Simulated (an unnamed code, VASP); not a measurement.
**Hf3N2: VASP beside the unnamed code**

```
CELL_PARAMETERS angstrom
1.59943 0.92343 7.75484
-1.59943 0.92343 7.75484
0.00000 -1.84686 7.75484
ATOMIC_POSITIONS crystal
Hf 0.77942 0.77942 0.77942
Hf 0.22058 0.22058 0.22058
Hf 0.00000 0.00000 0.00000
N 0.61192 0.61192 0.61192
N 0.38808 0.38808 0.38808
```

Alike in both runs: task relaxation of cell and atoms; functional LDA; k mesh 12 × 12 × 12; occupations gaussian, width 0.1 eV; no spin polarisation.

|  | VASP | unnamed code |
| --- | --- | --- |
| version | VASP 6.6.1 | unnamed code |
| potentials or method | VASP PAW LDA potentials, release 64 (Hf_pv, N) | scalar-relativistic, plane waves, PAW |
| plane-wave cutoff (eV) | 600 | 420 |
| valence electrons in the cell | 40 | 88 |

|  | VASP | unnamed code | unnamed code less VASP |
| --- | --- | --- | --- |
| gap on the k mesh at the Fermi level, each at its own relaxed structure (eV) | none | none | - |
| relaxed volume (Å³/atom) | 13.27 | 13.29 | +0.024 |
| relaxed length of the cell vector where the two differ most in proportion (Å) | 7.857 | 7.859 | +0.0018 |

LDA's correlation is that of Perdew and Zunger in VASP and of Perdew and Wang (1992) in the unnamed code. A gap of «none» marks a metal or a gap that the smearing closes. VASP's potentials hold 40 valence electrons a cell and the unnamed code's 88, so a difference there can come from the potentials and not from the codes.

Spin-orbit coupling is off throughout.

Cost of the runs:

- unnamed code: 11 min of wall time on 1 thread of an Intel Xeon at 2.5 GHz (Skylake/Cascade Lake), started by `dft run input.yaml --threads 1 --pin off --max-ram 2560MiB --backend cpu --events-out ev --progress --plain --runs-dir out`.

Each run was timed once on a host shared with other jobs, which can slow it. The unnamed code's time covers its whole relaxation, of 8 steps. The unnamed code was a development build. These times show the scale of the cost.
